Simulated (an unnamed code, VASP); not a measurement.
# BeS2: VASP beside the unnamed code

```
CELL_PARAMETERS angstrom
-1.93611 4.43052 2.95458
1.93611 -4.43052 2.95458
1.93611 4.43052 -2.95458
ATOMIC_POSITIONS crystal
Be 0.75000 0.75000 0.00000
Be 0.25000 0.25000 0.00000
S 0.90168 0.33373 0.23541
S 0.40168 0.16627 0.56795
S 0.59832 0.83373 0.43205
S 0.09832 0.66627 0.76459
```

Alike in both runs: functional PBE; k mesh 5 × 5 × 5; occupations gaussian, width 0.2 eV; no spin polarisation.

The unnamed code relaxed the structure, and its values are those at the end. VASP's run is a single point on that final structure, the one shown.

|  | VASP | unnamed code |
| --- | --- | --- |
| version | VASP 6.6.1 | unnamed code |
| potentials or method | VASP PAW PBE potentials, release 64 (Be, S) | scalar-relativistic, plane waves, PAW |
| plane-wave cutoff (eV) | 520 | 420 |
| valence electrons in the cell | 28 | 28 |

VASP gave:

```
gap on the k mesh at the Fermi level (eV) : 1.73
least direct gap on the mesh (eV)         : 2.35
pressure (GPa)                            : -0.1
rms of the force components (eV/Å)        : 0.058
```

Question: Estimate the unnamed code's values.

Answer: gap on the k mesh at the Fermi level (eV): 1.71; least direct gap on the mesh (eV): 2.33; pressure (GPa): 0.1; rms of the force components (eV/Å): 0.021.

With one functional, cell and mesh, what is left measures potentials, basis and numerics.

How long it took:

- unnamed code: 60 s of wall time on 1 thread of an Intel Xeon at 2.7 GHz, started by `dft run input.yaml --threads 1 --pin off --max-ram 2560MiB --backend cpu --events-out ev --progress --plain --runs-dir out`.

Each time is that of a single run on a host shared with other jobs, which can slow it. The unnamed code's time covers its whole relaxation, of 11 steps. The unnamed code was a development build.
